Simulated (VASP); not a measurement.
**CaO: single point with r2SCAN**

Crystal: CaO.

```
Ca O
1.0
     0.02143    2.44900    2.44900
     2.44900    0.02143    2.44900
     2.47043    2.47043    0.00000
Ca O
1 1
Direct
  0.00000 0.00000 0.00000
  0.50000 0.50000 0.50000
```

This cell differs from its parent crystal: strain +0.0175 x Voigt [0, 0, 0, 0, 0, 1].

```
Program             : VASP 6.6.1
Task                : single point
Functional          : r2SCAN
Potentials or basis : VASP PAW PBE potentials, release 64 (Ca_sv, O)
Cutoff              : 520 eV
k mesh              : 8 × 8 × 8
Occupations         : gaussian, width 0.05 eV
Spin                : no spin polarisation
```

```
Pressure               : -5.7 GPa
Band gap on the k mesh : 4.16 eV (least direct gap 4.54 eV)
```

Stress tensor (GPa, compression positive):
```
-5.68 -1.35  0.00
-1.35 -5.68  0.00
 0.00  0.00 -5.71
```

Levels at points of the mesh, in eV from the valence-band top:
| k point | band 5 | band 6 | band 7 | band 8 | band 9 | band 10 | band 11 | band 12 |
| --- | --- | --- | --- | --- | --- | --- | --- | --- |
| (0.00, 0.00, 0.00) | -16.40 | -0.06 | -0.03 | 0.00 | 4.93 | 6.59 | 6.67 | 6.76 |
| (0.50, 0.00, 0.00) | -15.36 | -2.50 | -1.18 | -1.12 | 7.41 | 8.68 | 8.73 | 8.79 |
| (0.50, 0.50, 0.00) | -16.18 | -1.34 | -0.46 | -0.37 | 4.16 | 8.31 | 9.27 | 9.80 |
| (0.00, 0.00, 0.50) | -15.35 | -2.51 | -1.12 | -1.06 | 7.37 | 8.62 | 8.72 | 8.74 |
| (0.50, 0.00, 0.50) | -16.18 | -1.34 | -0.41 | -0.41 | 4.16 | 8.31 | 9.27 | 9.81 |

Wall time 72 s on 1 thread of Intel Xeon 8481C, on a shared host, peak memory 0.2 GiB.

Caveat: the cell differs from its parent crystal (strain +0.0175 x Voigt [0, 0, 0, 0, 0, 1]); the cell stands under tension; the PAW data sets were made with another functional, which shifts forces and pressure a little. A k mesh can miss the band edges.
